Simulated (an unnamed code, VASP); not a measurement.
## One calculation of Cu, two programs

```
Cu
1.0
     2.52059    0.00000    0.00000
    -1.26030    2.18290    0.00000
     0.00000    0.00000    4.11652
Cu
2
Direct
  0.42260 0.66667 0.25000
  0.57740 0.33333 0.75000
```

Change from the starting cell: mode 4 (113.5 1/cm) frozen in, largest displacement +0.225 Å.

Alike in both runs: task single point; functional PBEsol; k mesh 30 × 30 × 14; occupations gaussian, width 0.15 eV; no spin polarisation.

|  | VASP | unnamed code |
| --- | --- | --- |
| version | VASP 6.6.1 | unnamed code |
| potentials or method | VASP PAW PBE potentials, release 64 (Cu) | scalar-relativistic, plane waves, PAW |
| plane-wave cutoff (eV) | 520 | 420 |
| valence electrons in the cell | 22 | 38 |

The unnamed code gave:

```
gap on the k mesh at the Fermi level (eV)                     : none
pressure (GPa)                                                : 2.8
traceless stress, the component that is largest in VASP (GPa) : 6.97
rms of the force components (eV/Å)                            : 0.418
```

Q: Which values does VASP return?

A: gap on the k mesh at the Fermi level (eV): none; pressure (GPa): 3.8; traceless stress, the component that is largest in VASP (GPa): 6.97; rms of the force components (eV/Å): 0.418.

VASP's potentials were made for PBE, not for PBEsol. Atom by atom the forces differ by 0.001 eV/Å (rms over components). A gap of «none» marks a metal or a gap that the smearing closes. VASP's potentials hold 22 valence electrons a cell and the unnamed code's 38, so a difference there can come from the potentials and not from the codes.

How long it took:

|  | VASP | unnamed code |
| --- | --- | --- |
| wall time | not given | 99 s |
| run on | 1 core | 2 threads |
| processor | Intel Xeon 8259CL | Intel Xeon at 2.5 GHz (Skylake/Cascade Lake) |
| launch command | `mpirun -np 1 vasp_std > vasp.out` | `dft run input.yaml --threads 2 --pin off --max-ram 5120MiB --backend cpu --events-out ev --progress --plain --runs-dir out` |

Each run was timed once on a host shared with other jobs, which can slow it. A time includes anything else that the run computed. The unnamed code was a development build. These times show the scale of the cost.
